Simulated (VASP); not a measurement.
# CdSe (P6_3mc) in VASP: settings compared

The runs below take CdSe through single point, with PBE, HSE06.

Everything below comes from runs of VASP 6.6.1. Logs are shortened: lines on timing, memory, paths and dates and some standing lists are left out, and cuts for length are marked.

## (1) The cell of the first run

It takes space group P6_3mc (No. 186, hexagonal). The conventional cell has a = 4.341 Å, b = 4.341 Å, c = 7.077 Å, α = 90.00°, β = 90.00°, γ = 120.00°. Within 3.5 Å of Cd (site symmetry 3m) lie 4 Se at 2.66 Å. Within 3.5 Å of Se (site symmetry 3m) lie 4 Cd at 2.66 Å.

## (2) Single point, PBE, non-collinear spin, zero start, spin-orbit coupling

Input file INCAR:

```
PREC = Accurate
ENCUT = 520
EDIFF = 1E-6
ISMEAR = -1
SIGMA = 0.02
LREAL = F
LASPH = T
NELM = 150
ALGO = Normal
ISIF = 2
LWAVE = F
LCHARG = F
MAGMOM = 0 0 0 0 0 0 0 0 0 0 0 0
LORBIT = 11
LSORBIT = T
GGA_COMPAT = F
LORBMOM = T
GGA = PE
NBANDS = 50
KPAR = 4
```

Input file KPOINTS:

```
regular mesh
0
Gamma
  12 12 4
```

Input file POSCAR:

```
CdSe
1.0
    4.3407236659      0.0000000000      0.0000000000
   -2.1703618329      3.7591769655      0.0000000000
    0.0000000000      0.0000000000      7.0766459782
Cd Se
2 2
Direct
    0.3333333333      0.6666666667     -0.0004760038
    0.6666666667      0.3333333333      0.4995239962
    0.3333333333      0.6666666667      0.3754760038
    0.6666666667      0.3333333333      0.8754760038
```

Potentials or basis: VASP PAW PBE potentials, release 64 (Cd, Se).

Launch:

```sh
> cat potpaw_PBE.64/Cd/POTCAR potpaw_PBE.64/Se/POTCAR > POTCAR
> mpirun -np 4 vasp_ncl > vasp.out
```

OUTCAR:

```text
PREC = Accurate
   ENCUT = 520
   EDIFF = 1E-6
   ISMEAR = -1
   LREAL = F
   LASPH = T
   NELM = 150
   ISIF = 2
   LORBIT = 11
   LSORBIT = T
   GGA = PE

 ion  position               nearest neighbor table
   1  0.333  0.667  1.000-   4 2.66   4 2.66   4 2.66   3 2.66
   2  0.667  0.333  0.500-   3 2.66   3 2.66   3 2.66   4 2.66
   3  0.333  0.667  0.375-   2 2.66   2 2.66   2 2.66   1 2.66
   4  0.667  0.333  0.875-   1 2.66   1 2.66   1 2.66   2 2.66

  LATTYP: Found a hexagonal cell.
 ALAT       =     4.3407236659
 C/A-ratio  =     1.6302917492

  Lattice vectors:

 A1 = (   4.3407236659,   0.0000000000,   0.0000000000)
 A2 = (  -2.1703618329,   3.7591769655,   0.0000000000)
 A3 = (   0.0000000000,   0.0000000000,   7.0766459782)

Analysis of symmetry for initial positions (statically):
=====================================================================
 Subroutine PRICEL returns:
 Original cell was already a primitive cell.

 Routine SETGRP: Setting up the symmetry group for a
 hexagonal supercell.

 Subroutine GETGRP returns: Found 12 space group operations
 (whereof  6 operations were pure point group operations)
 out of a pool of 24 trial point group operations.

The static configuration has the point symmetry C_3v.
 The point group associated with its full space group is C_6v.

Analysis of symmetry for dynamics (positions and initial velocities):
=====================================================================
 Subroutine PRICEL returns:
 Original cell was already a primitive cell.

 Routine SETGRP: Setting up the symmetry group for a
 hexagonal supercell.

 Subroutine GETGRP returns: Found 12 space group operations
 (whereof  6 operations were pure point group operations)
 out of a pool of 24 trial point group operations.

The dynamic configuration has the point symmetry C_3v.
 The point group associated with its full space group is C_6v.

Analysis of structural, dynamic, and magnetic symmetry:
=====================================================================
 Subroutine PRICEL returns:
 Original cell was already a primitive cell.

 Routine SETGRP: Setting up the symmetry group for a
 hexagonal supercell.

 Subroutine GETGRP returns: Found 12 space group operations
 (whereof  6 operations were pure point group operations)
 out of a pool of 24 trial point group operations.

The overall configuration has the point symmetry C_3v.
 The point group associated with its full space group is C_6v.

 Subroutine INISYM returns: Found 12 space group operations
 (whereof  6 operations are pure point group operations),
 and found     1 'primitive' translations

----------------------------------------------------------------------------------------

                                     Primitive cell

  volume of cell :     115.4735

  direct lattice vectors                    reciprocal lattice vectors
     4.340723666  0.000000000  0.000000000     0.230376333  0.133007838  0.000000000
    -2.170361833  3.759176966  0.000000000     0.000000000  0.266015676  0.000000000
     0.000000000  0.000000000  7.076645978     0.000000000  0.000000000  0.141309881

  length of vectors
     4.340723666  4.340723666  7.076645978     0.266015676  0.266015676  0.141309881

  position of ions in fractional coordinates (direct lattice)
     0.333333333  0.666666667  0.999523996
     0.666666667  0.333333333  0.499523996
     0.333333333  0.666666667  0.375476004
     0.666666667  0.333333333  0.875476004

  ion indices of the primitive-cell ions
   primitive index   ion index
                 1           1
                 2           2
                 3           3
                 4           4

----------------------------------------------------------------------------------------

 KPOINTS: regular mesh

Automatic generation of k-mesh.
 Grid dimensions read from file:
 generate k-points for:   12   12    4

[... 107 lines left out ...]
  ext. energy  EPLUGINS =         0.00000000
  ---------------------------------------------------
  free energy    TOTEN  =       -11.07061601 eV

  energy without entropy =      -11.07061600  energy(sigma->0) =      -11.07061601

 E-fermi :   1.1099     XC(G=0):  -8.7625

 val. band max:        0.8595133983   @ k =   0.0000   0.0000   0.0000
 cond. band min:       1.3520529876   @ k =   0.0000   0.0000   0.0000
 fundamental gap:      0.4925395893
 Fermi energy:         1.1098621587

 k-point     1 :       0.0000    0.0000    0.0000
  band No.  band energies     occupation
      1     -11.7152      1.00000
      2     -11.7152      1.00000
      3     -11.3611      1.00000
      4     -11.3611      1.00000
      5      -7.4071      1.00000
      6      -7.4071      1.00000
[... 1213 lines left out ...]
     47       7.1494      0.00000
     48       7.1602      0.00000

 [... further k-points ...]

 [bands above 48 left out]

------------------------ aborting loop because EDIFF is reached ----------------------------------------

  FORCE on cell =-STRESS in cart. coord.  units (eV):
  Direction    XX          YY          ZZ          XY          YZ          ZX
  --------------------------------------------------------------------------------------
  -------------------------------------------------------------------------------------
  Total        1.2232832      1.2232832      1.2785168      0.0000000      0.0000000     -0.0000000
  in kB       16.9728674     16.9728674     17.7392248      0.0000000      0.0000000     -0.0000000
  external PRESSURE =      17.2283199 kB  Pullay stress =       0.0000000 kB

 VOLUME and BASIS-vectors are now :
 -----------------------------------------------------------------------------
  energy-cutoff  :      520.00
  volume of cell :      115.47
      direct lattice vectors                 reciprocal lattice vectors
     4.340723666  0.000000000  0.000000000     0.230376333  0.133007838  0.000000000
    -2.170361833  3.759176966  0.000000000     0.000000000  0.266015676  0.000000000
     0.000000000  0.000000000  7.076645978     0.000000000  0.000000000  0.141309881

 POSITION                                       TOTAL-FORCE (eV/Angst)
 -----------------------------------------------------------------------------------
     -0.00000      2.50612      7.07328        -0.000000     -0.000000      0.001627
      2.17036      1.25306      3.53495         0.000000     -0.000000      0.001627
     -0.00000      2.50612      2.65711         0.000000      0.000000     -0.001627
      2.17036      1.25306      6.19543         0.000000     -0.000000     -0.001627
 -----------------------------------------------------------------------------------
    total drift:                               -0.000000      0.000000      0.000231

  FREE ENERGIE OF THE ION-ELECTRON SYSTEM (eV)
  ---------------------------------------------------
  free  energy   TOTEN  =       -11.0706160115 eV

  energy  without entropy=      -11.0706160011  energy(sigma->0) =      -11.07061601

 orbital moment (x)

 # of ion     p       d       tot
 ----------------------------------------
  1        -0.000   0.000   0.000
  2        -0.000  -0.000  -0.000
  3        -0.000   0.000  -0.000
  4         0.000  -0.000   0.000
 ----------------------------------------
           -0.000  -0.000  -0.000

 orbital moment (y)

 # of ion     p       d       tot
 ----------------------------------------
  1         0.000   0.000   0.000
  2         0.000  -0.000  -0.000
  3         0.000   0.000   0.000
  4        -0.000  -0.000  -0.000
 ----------------------------------------
            0.000  -0.000  -0.000

 orbital moment (z)

 # of ion     p       d       tot
 ----------------------------------------
  1         0.000  -0.000  -0.000
  2        -0.000  -0.000  -0.000
  3         0.000   0.000   0.000
  4         0.000   0.000   0.000
 ----------------------------------------
           -0.000  -0.000  -0.000

 Spin-Orbit-Coupling matrix elements

 Ion:    1  E_soc:     -0.0575301
 l=   1
     0.0000000    -0.0026275    -0.0026693
    -0.0026275     0.0000000    -0.0026275
    -0.0026693    -0.0026275     0.0000000
 l=   2
     0.0000000    -0.0013852     0.0000000    -0.0013852    -0.0055718
    -0.0013852     0.0000000    -0.0041767    -0.0013747    -0.0013852
     0.0000000    -0.0041767     0.0000000    -0.0041767     0.0000000
    -0.0013852    -0.0013747    -0.0041767     0.0000000    -0.0013852
    -0.0055718    -0.0013852     0.0000000    -0.0013852     0.0000000
 l=   3
     0.0000000     0.0000000     0.0000000     0.0000000     0.0000000     0.0000000     0.0000000
     0.0000000     0.0000000     0.0000000     0.0000000     0.0000000     0.0000000     0.0000000
     0.0000000     0.0000000     0.0000000     0.0000000     0.0000000     0.0000000     0.0000000
     0.0000000     0.0000000     0.0000000     0.0000000     0.0000000     0.0000000     0.0000000
[... 49 lines left out ...]
 l=   2
     0.0000000    -0.0000009     0.0000000    -0.0000009    -0.0000068
    -0.0000009     0.0000000    -0.0000051    -0.0000000    -0.0000009
     0.0000000    -0.0000051     0.0000000    -0.0000051     0.0000000
    -0.0000009    -0.0000000    -0.0000051     0.0000000    -0.0000009
    -0.0000068    -0.0000009     0.0000000    -0.0000009     0.0000000
 l=   3
     0.0000000     0.0000000     0.0000000     0.0000000     0.0000000     0.0000000     0.0000000
     0.0000000     0.0000000     0.0000000     0.0000000     0.0000000     0.0000000     0.0000000
     0.0000000     0.0000000     0.0000000     0.0000000     0.0000000     0.0000000     0.0000000
     0.0000000     0.0000000     0.0000000     0.0000000     0.0000000     0.0000000     0.0000000
     0.0000000     0.0000000     0.0000000     0.0000000     0.0000000     0.0000000     0.0000000
     0.0000000     0.0000000     0.0000000     0.0000000     0.0000000     0.0000000     0.0000000
     0.0000000     0.0000000     0.0000000     0.0000000     0.0000000     0.0000000     0.0000000

 total charge

# of ion       s       p       d       tot
------------------------------------------
    1        0.440   0.301   9.555  10.295
    2        0.440   0.301   9.555  10.295
    3        1.445   2.384   0.021   3.850
    4        1.445   2.384   0.021   3.850
--------------------------------------------------
tot          3.769   5.370  19.150  28.290

 magnetization (x)

# of ion       s       p       d       tot
------------------------------------------
    1       -0.000   0.000  -0.000   0.000
    2        0.000  -0.000   0.000   0.000
    3        0.000  -0.000   0.000  -0.000
    4       -0.000   0.000   0.000  -0.000
--------------------------------------------------
tot          0.000   0.000   0.000   0.000

 magnetization (y)

# of ion       s       p       d       tot
------------------------------------------
    1        0.000   0.000   0.000   0.000
    2       -0.000  -0.000   0.000  -0.000
    3        0.000   0.000   0.000   0.000
    4        0.000   0.000   0.000   0.000
--------------------------------------------------
tot         -0.000  -0.000   0.000  -0.000

 magnetization (z)

# of ion       s       p       d       tot
------------------------------------------
    1        0.000  -0.000   0.000  -0.000
    2       -0.000  -0.000   0.000  -0.000
    3        0.000  -0.000  -0.000  -0.000
    4        0.000  -0.000   0.000  -0.000
--------------------------------------------------
tot         -0.000  -0.000   0.000  -0.000
```

Run time: 3.9 min. Hardware: 4 MPI ranks of Intel Xeon Platinum 8488C (Sapphire Rapids), shared host; peak memory 0.86 GiB.

Results:

- Free energy: -11.0706 eV
- Pressure: 1.7 GPa
- Net moment: 0.00 μB per cell
- Valence electrons inside the program's atomic spheres: Cd 10.29; Se 3.85

Moments on the atoms (μB; x, y, z):
```
Cd  0.00 0.00 0.00
Cd  0.00 0.00 0.00
Se  0.00 0.00 0.00
Se  0.00 0.00 0.00
```

## (3) Single point, HSE06

This run uses another cell than the first one, of 29.00 Å³/atom.

Input file POSCAR:

```
CdSe
1.0
    4.3481494236      0.0000000000      0.0000000000
   -2.1740747118      3.7656078603      0.0000000000
    0.0000000000      0.0000000000      7.0845213315
Cd Se
2 2
Direct
    0.3333333333      0.6666666667     -0.0005329785
    0.6666666667      0.3333333333      0.4994670215
    0.3333333333      0.6666666667      0.3755329785
    0.6666666667      0.3333333333      0.8755329785
```

Input file INCAR.step1:

```
PREC = Accurate ; ENCUT = 520
EDIFF = 1E-5 ; ISMEAR = -1
SIGMA = 0.02 ; LREAL = F
LASPH = T ; NELM = 80
ALGO = Normal ; ISIF = 2
LWAVE = T ; LCHARG = F
GGA = PE ; NBANDS = 26
KPAR = 4
```

Input file INCAR.step2:

```
PREC = Accurate ; ENCUT = 520
EDIFF = 1E-6 ; ISMEAR = -1
SIGMA = 0.02 ; LREAL = F
LASPH = T ; NELM = 80
ALGO = Normal ; ISIF = 2
LWAVE = F ; LCHARG = F
GGA = PE ; LHFCALC = T
HFSCREEN = 0.2079 ; PRECFOCK = Normal
ISTART = 1 ; NBANDS = 26
KPAR = 4
```

Input file KPOINTS:

```
regular mesh
0
Gamma
  6 6 2
```

Potentials or basis: VASP PAW PBE potentials, release 64 (Cd, Se).

Launch:

```sh
> cat potpaw_PBE.64/Cd/POTCAR potpaw_PBE.64/Se/POTCAR > POTCAR
> cp INCAR.step1 INCAR
> mpirun -np 4 vasp_std > vasp.out
> cp INCAR.step2 INCAR
> mpirun -np 4 vasp_std > vasp.out
```

Run time: 32 min. Hardware: 4 MPI ranks of Intel Xeon Platinum 8488C (Sapphire Rapids), shared host; peak memory 0.39 GiB.

The run converged. Its results:

| Item | Value |
| --- | --- |
| Free energy | -13.6974 eV |
| Pressure | 0.2 GPa |
| Band gap on the k mesh | 1.54 eV |

Levels at points of the mesh, in eV from the valence-band top:
```
           k point  band 15  band 16  band 17  band 18  band 19  band 20  band 21  band 22
(0.00, 0.00, 0.00)    -0.78    -0.04     0.00     0.00     1.54     3.13     6.89     6.89
(0.50, 0.00, 0.00)    -2.70    -1.88    -1.33    -0.77     4.17     4.25     5.66     7.20
(0.00, 0.00, 0.50)    -0.41    -0.41    -0.41    -0.41     3.28     3.28     6.83     6.83
(0.50, 0.00, 0.50)    -1.37    -1.37    -1.37    -1.37     3.86     3.86     5.81     5.81
```

Caveat: the k points lie up to 0.44 Å⁻¹ apart; the PAW data sets were made with another functional, which shifts forces and pressure a little.
